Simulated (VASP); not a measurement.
# Pt (P2_1/m) in VASP: further runs

Runs on Pt. Level: PBEsol. Tasks: single point.

Program: VASP 6.6.1. These are calculated values, not measurements. Logs are shortened: lines on timing, memory, paths and dates and some standing lists are left out, and cuts for length are marked.

### 1 The cell of the first run

It takes space group P2_1/m (No. 11, monoclinic). The conventional cell has a = 2.694 Å, b = 4.707 Å, c = 2.725 Å, α = 90.00°, β = 118.85°, γ = 90.00°. Within 3.6 Å of Pt (site symmetry m) lie 12 Pt at 2.69 to 2.84 Å.

### 2 Single point, PBEsol (engineering shear strain xy -0.0267, normal strain along z +0.0000)

INCAR reads:

```
ALGO = Fast
EDIFF = 1E-6
ENCUT = 520
GGA = PS
ISIF = 2
ISMEAR = 0
LASPH = True
LCHARG = True
LELF = True
LREAL = False
LVHAR = True
LWAVE = False
NBANDS = 17
NELM = 80
PREC = Accurate
SIGMA = 0.15
```

KPOINTS reads:

```
k-points
0
Gamma
  18 18 10
```

POSCAR reads:

```
Pt
1.0
    2.7251897179     -0.0363812827      0.0000000000
   -1.3941019740      2.3782741672      0.0000000000
    0.0000000000      0.0000000000      4.7069219539
Pt
2
Direct
    0.6666666667      0.3333333333      0.7500000000
    0.3333333333      0.6666666667      0.2500000000
```

Potentials or basis: VASP PAW PBE potentials, release 64 (Pt).

Command:

```bash
cat potpaw_PBE.64/Pt/POTCAR > POTCAR
mpirun -np 1 vasp_std > vasp.out
```

OUTCAR:

```text
EDIFF = 1E-6
   ENCUT = 520
   GGA = PS
   ISIF = 2
   ISMEAR = 0
   LASPH = True
   LREAL = False
   NELM = 80
   PREC = Accurate

 ion  position               nearest neighbor table
   1  0.667  0.333  0.750-   2 2.82   2 2.82   2 2.83   2 2.83   2 2.84   2 2.84
   2  0.333  0.667  0.250-   1 2.82   1 2.82   1 2.83   1 2.83   1 2.84   1 2.84

  LATTYP: Found a simple monoclinic cell.
 ALAT       =     2.6937440236
 B/A-ratio  =     1.7473530940
 C/A-ratio  =     1.0117637490
 COS(beta)  =    -0.4824911533

  Lattice vectors:

 A1 = (   1.3310877439,   2.3418928845,   0.0000000000)
 A2 = (   0.0000000000,   0.0000000000,  -4.7069219539)
 A3 = (  -2.7251897179,   0.0363812827,   0.0000000000)

Analysis of symmetry for initial positions (statically):
=====================================================================
 Subroutine PRICEL returns:
 Original cell was already a primitive cell.

 Routine SETGRP: Setting up the symmetry group for a
 simple monoclinic supercell.

 Subroutine GETGRP returns: Found  4 space group operations
 (whereof  2 operations were pure point group operations)
 out of a pool of  4 trial point group operations.

The static configuration has the point symmetry S_2 .
 The point group associated with its full space group is C_2h.

Analysis of symmetry for dynamics (positions and initial velocities):
=====================================================================
 Subroutine PRICEL returns:
 Original cell was already a primitive cell.

 Routine SETGRP: Setting up the symmetry group for a
 simple monoclinic supercell.

 Subroutine GETGRP returns: Found  4 space group operations
 (whereof  2 operations were pure point group operations)
 out of a pool of  4 trial point group operations.

The dynamic configuration has the point symmetry S_2 .
 The point group associated with its full space group is C_2h.

 Subroutine INISYM returns: Found  4 space group operations
 (whereof  2 operations are pure point group operations),
 and found     1 'primitive' translations

----------------------------------------------------------------------------------------

                                     Primitive cell

  volume of cell :      30.2680

  direct lattice vectors                    reciprocal lattice vectors
     2.725189718 -0.036381283  0.000000000     0.369841134  0.216794288  0.000000000
    -1.394101974  2.378274167  0.000000000     0.005657588  0.423789346  0.000000000
     0.000000000  0.000000000  4.706921954     0.000000000  0.000000000  0.212453066

  length of vectors
     2.725432552  2.756756850  4.706921954     0.428698294  0.423827109  0.212453066

  position of ions in fractional coordinates (direct lattice)
     0.666666667  0.333333333  0.750000000
     0.333333333  0.666666667  0.250000000

  ion indices of the primitive-cell ions
   primitive index   ion index
                 1           1
                 2           2

----------------------------------------------------------------------------------------

 KPOINTS: k-points

Automatic generation of k-mesh.
 Grid dimensions read from file:
 generate k-points for:   18   18   10

 Generating k-lattice:

  Cartesian coordinates                     Fractional coordinates (reciprocal lattice)
     0.020546730  0.012044127  0.000000000     0.055555556  0.000000000  0.000000000
     0.000314310  0.023543853  0.000000000    -0.000000000  0.055555556  0.000000000
     0.000000000  0.000000000  0.021245307     0.000000000  0.000000000  0.100000000

  Length of vectors
     0.023816572  0.023545950  0.021245307

  Shift w.r.t. Gamma in fractional coordinates (k-lattice)
     0.000000000  0.000000000  0.000000000

 Subroutine IBZKPT returns following result:
 ===========================================

 Found    984 irreducible k-points:

 Following reciprocal coordinates:
            Coordinates               Weight
  0.000000  0.000000  0.000000      1.000000
  0.055556  0.000000  0.000000      2.000000
  0.111111  0.000000  0.000000      2.000000
  0.166667  0.000000  0.000000      2.000000
  0.222222  0.000000  0.000000      2.000000
  0.277778  0.000000  0.000000      2.000000
[... 16 lines left out ...]
 -0.333333  0.055556  0.000000      2.000000
 -0.277778  0.055556  0.000000      2.000000
 [... further k-points ...]
   k-points           NKPTS =    984   k-points in BZ     NKDIM =    984   number of bands    NBANDS=     17
   number of dos      NEDOS =    301   number of ions     NIONS =      2
   total plane-waves  NPLWV =  17280
   dimension x,y,z NGX =    20 NGY =   24 NGZ =   36
   dimension x,y,z NGXF=    40 NGYF=   48 NGZF=   72
   ions per type =               2
   NGX,Y,Z   is equivalent  to a cutoff of  12.20, 14.47, 12.72 a.u.
   NGXF,Y,Z  is equivalent  to a cutoff of  24.40, 28.95, 25.43 a.u.
 SYSTEM =  unknown system
   PREC   = accura    normal or accurate (medium, high low for compatibility)
   ISTART =      0    job   : 0-new  1-cont  2-samecut
   ICHARG =      2    charge: 1-file 2-atom 10-const
   ISPIN  =      1    spin polarized calculation?
   LNONCOLLINEAR =      F non collinear calculations
   LSORBIT =      F    spin-orbit coupling
   LASPH  =      T    aspherical Exc in radial PAW
   ENCUT  =  520.0 eV  38.22 Ry    6.18 a.u.   5.07  5.13  8.75*2*pi/ulx,y,z
   NELM   =     80;   NELMIN=  2; NELMDL= -5     # of ELM steps
   EDIFF  = 0.1E-05   stopping-criterion for ELM
   LREAL  =      F    real-space projection
   EDIFFG = 0.1E-04   stopping-criterion for IOM
   NSW    =      0    number of steps for IOM
   IBRION =     -1    ionic relax: 0-MD 1-quasi-New 2-CG
   NFREE  =      0    steps in history (QN), initial steepest desc. (CG)
   ISIF   =      2    stress and relaxation
   ISYM   =      2    0-nonsym 1-usesym 2-fastsym
   POTIM  = 0.5000    time-step for ionic-motion
   TEBEG  =    0.0;   TEEND  =   0.0 temperature during run
   PSTRESS=    0.0 pullay stress
   NELECT =      20.0000    total number of electrons
   NUPDOWN=      -1.0000    fix difference up-down
   EMIN   =  10.00;   EMAX   =-10.00  energy-range for DOS
   EFERMI =   0.00;   METHOD = LEGACY
   ISMEAR =     0;   SIGMA  =   0.15  broadening in eV -4-tet -1-fermi 0-gaus
   EFERMI_NEDOS =   21; number of points for ismear=-14 and -15
   IALGO  =     68    algorithm
   IMIX   =      4    mixing-type and parameters
     AMIX     =   0.40;   BMIX     =  1.00
     AMIX_MAG =   1.60;   BMIX_MAG =  1.00
  volume/ion in A,a.u.               =      15.13       102.13
  Fermi-wavevector in a.u.,A,eV,Ry     =   1.425904  2.694568 27.663392  2.033202
  Thomas-Fermi vector in A             =   2.546238
   LORBIT       =      0    0 simple, 1 ext, 2 COOP (PROOUT), +10 PAW based schemes
   GGA     = PS    functional components
   LHFCALC =     F    Hartree Fock is set to
   AEXX    =    0.0000 exact exchange contribution
   IVDW    =     0    specifies the selected vdW correction
   LEPSILON=     F    determine dielectric tensor
   LRPA    =     F    only Hartree local field effects (RPA)
 non-spin polarized calculation
 RMM-DIIS sequential band-by-band and
 Gauss-broadening in eV      SIGMA  =   0.15
  energy-cutoff  :      520.00
  volume of cell :       30.27
 maximum number of plane-waves:       834
   NGX = 11   NGY = 11   NGZ = 17

 number of electron      20.0000001 magnetization

 Free energy of the ion-electron system (eV)
  ---------------------------------------------------
  ext. energy  EPLUGINS =         0.00000000
  ---------------------------------------------------
  free energy    TOTEN  =       -13.81182898 eV

  energy without entropy =      -13.77078155  energy(sigma->0) =      -13.79130526

 E-fermi :  11.0014     XC(G=0): -13.6027

 val. band max:       10.9992764513   @ k =   0.4444   0.3889   0.1000
 cond. band min:      11.0014543212   @ k =   0.0556   0.3889   0.0000
 fundamental gap:      0.0021778699
 Fermi energy:        11.0014499453

 k-point     1 :       0.0000    0.0000    0.0000
  band No.  band energies     occupation
      1       0.7688      2.00000
      2       3.4944      2.00000
      3       6.8009      2.00000
      4       7.0870      2.00000
      5       7.5068      2.00000
      6       7.5837      2.00000
[... 9 lines left out ...]
     16      28.2858      0.00000
     17      32.1286      0.00000

 k-point     2 :       0.0556    0.0000    0.0000
  band No.  band energies     occupation
      1       0.8889      2.00000
      2       3.6075      2.00000
      3       6.8080      2.00000
      4       7.1783      2.00000
      5       7.5529      2.00000
      6       7.5880      2.00000
[... 9 lines left out ...]
     16      28.4796      0.00000
     17      31.6669      0.00000

 k-point     3 :       0.1111    0.0000    0.0000
  band No.  band energies     occupation
      1       1.2401      2.00000
      2       3.9278      2.00000
      3       6.7626      2.00000
      4       7.4144      2.00000
      5       7.5843      2.00000
      6       7.6558      2.00000
[... 9 lines left out ...]
     16      28.8418      0.00000
     17      30.3357      0.00000

 k-point     4 :       0.1667    0.0000    0.0000
  band No.  band energies     occupation
      1       1.7926      2.00000
      2       4.3818      2.00000
      3       6.6062      2.00000
      4       7.3416      2.00000
      5       7.4047      2.00000
      6       7.7809      2.00000
[... 9 lines left out ...]
     16      28.6567      0.00000
     17      29.0155      0.00000
[... 343 lines left out ...]
      1       4.0594      2.00000
      2       4.6284      2.00000
      3       5.3586      2.00000
      4       7.0314      2.00000
      5       7.5426      2.00000
      6       7.7053      2.00000
[... 9 lines left out ...]
     16      25.5250      0.00000
     17      26.1548      0.00000

 k-point    23 :      -0.3333    0.0556    0.0000
  band No.  band energies     occupation
      1       3.6003      2.00000
      2       4.8443      2.00000
      3       5.7774      2.00000
      4       6.7262      2.00000
      5       7.2275      2.00000
      6       7.6950      2.00000
[... 9 lines left out ...]
     16      26.2727      0.00000
     17      28.6190      0.00000

 k-point    24 :      -0.2778    0.0556    0.0000
  band No.  band energies     occupation
      1       2.9199      2.00000
      2       4.9348      2.00000
      3       6.3228      2.00000
      4       6.4724      2.00000
      5       7.0411      2.00000
      6       7.9081      2.00000
[... 9 lines left out ...]
     16      27.1690      0.00000
     17      29.5921      0.00000

 [... further k-points ...]

------------------------ aborting loop because EDIFF is reached ----------------------------------------

  FORCE on cell =-STRESS in cart. coord.  units (eV):
  Direction    XX          YY          ZZ          XY          YZ          ZX
  --------------------------------------------------------------------------------------
  -------------------------------------------------------------------------------------
  Total        0.0197083      0.0970597     -0.1502052      0.6386608      0.0000000      0.0000000
  in kB        1.0432190      5.1376653     -7.9508194     33.8062590      0.0000000      0.0000000
  external PRESSURE =      -0.5899784 kB  Pullay stress =       0.0000000 kB

 VOLUME and BASIS-vectors are now :
 -----------------------------------------------------------------------------
  energy-cutoff  :      520.00
  volume of cell :       30.27
      direct lattice vectors                 reciprocal lattice vectors
     2.725189718 -0.036381283  0.000000000     0.369841134  0.216794288  0.000000000
    -1.394101974  2.378274167  0.000000000     0.005657588  0.423789346  0.000000000
     0.000000000  0.000000000  4.706921954     0.000000000  0.000000000  0.212453066

 POSITION                                       TOTAL-FORCE (eV/Angst)
 -----------------------------------------------------------------------------------
      1.35209      0.76850      3.53019        -0.016175     -0.001974      0.000000
     -0.02100      1.57339      1.17673         0.016175      0.001974      0.000000
 -----------------------------------------------------------------------------------
    total drift:                                0.000000     -0.000000      0.000000

  FREE ENERGIE OF THE ION-ELECTRON SYSTEM (eV)
  ---------------------------------------------------
  free  energy   TOTEN  =       -13.8118289839 eV

  energy  without entropy=      -13.7707815458  energy(sigma->0) =      -13.79130526
```

Run time: 3.1 min. Hardware: 1 thread of Intel Xeon 6975P-C (Granite Rapids), shared host; peak memory 0.49 GiB.

What came out:

| Property | Result |
| --- | --- |
| Free energy | -13.8118 eV |
| Pressure | -0.1 GPa |
| Largest force | 0.016 eV/Å |
| Band gap on the k mesh | zero (bands 10 and 11 overlap by 1.38 eV) |

Forces in eV/Å, atoms in the order of the input:
```
Pt  -0.016 -0.002  0.000
Pt   0.016  0.002  0.000
```

Stress tensor (GPa, compression positive):
```
 0.10  3.38  0.00
 3.38  0.51  0.00
 0.00  0.00 -0.80
```

Caveat: the cell differs from its parent crystal (engineering shear strain xy -0.0267, normal strain along z +0.0000); the PAW data sets were made with another functional, which shifts forces and pressure a little; spin-orbit coupling is left out, which moves the levels of the heavy elements.

### 3 Single point, PBEsol (engineering shear strain xy -0.0533, normal strain along z +0.0000)

INCAR reads:

```
SYSTEM = Pt
PREC = Accurate ; ENCUT = 520
EDIFF = 1E-6 ; ISMEAR = 0
SIGMA = 0.15 ; LREAL = .FALSE.
LASPH = .TRUE. ; NELM = 80
ALGO = Fast ; ISIF = 2
LWAVE = .FALSE. ; LCHARG = .FALSE.
GGA = PS ; NBANDS = 17
```

KPOINTS reads:

```
Automatic mesh
0
G
  18 18 10
  0 0 0
```

POSCAR reads:

```
Pt
1.0
    2.7251897179     -0.0726263060      0.0000000000
   -1.4254910849      2.3963966788      0.0000000000
    0.0000000000      0.0000000000      4.7069219539
Pt
2
Direct
    0.6666666667      0.3333333333      0.7500000000
    0.3333333333      0.6666666667      0.2500000000
```

Potentials or basis: VASP PAW PBE potentials, release 64 (Pt).

Command:

```bash
cat potpaw_PBE.64/Pt/POTCAR > POTCAR
mpirun -np 1 vasp_std > vasp.out
```

Run time: 2.8 min. Hardware: 1 thread of Intel Xeon 6975P-C (Granite Rapids), shared host; peak memory 0.49 GiB.

It converged, with:

```yaml
Free_energy: -13.7865 eV
Pressure: 0.6 GPa
Largest_force: 0.035 eV/Å
Band_gap_on_the_k_mesh: zero (bands 10 and 11 overlap by 1.43 eV)
```

Forces on the atoms (eV/Å):
```
Pt  -0.034 -0.008  0.000
Pt   0.034  0.008  0.000
```

Stress tensor (GPa, compression positive):
```
 0.66  6.64  0.00
 6.64  2.30  0.00
 0.00  0.00 -1.10
```

Levels at points of the mesh, in eV from the Fermi level:
```
           k point  band 8  band 9  band 10  band 11  band 12  band 13
(0.00, 0.00, 0.00)   -2.06   -1.85    -0.95    -0.32    -0.13     4.99
(0.50, 0.00, 0.00)   -0.07    0.41     0.63     2.52     4.18     7.88
(0.00, 0.50, 0.00)    0.04    0.23     0.45     2.39     3.92     7.49
(0.50, 0.50, 0.00)    0.15    0.21     0.43     2.16     3.58     7.06
(0.00, 0.00, 0.50)   -3.20   -0.95    -0.95    -0.72    -0.72    12.27
(0.50, 0.00, 0.50)   -0.88    0.54     0.54     1.88     1.88     7.21
(0.00, 0.50, 0.50)   -0.98    0.37     0.37     1.68     1.68     6.79
(0.50, 0.50, 0.50)   -1.07    0.34     0.34     1.46     1.46     6.30
```

Caveat: the cell differs from its parent crystal (engineering shear strain xy -0.0533, normal strain along z +0.0000); the PAW data sets were made with another functional, which shifts forces and pressure a little; spin-orbit coupling is left out, which moves the levels of the heavy elements.
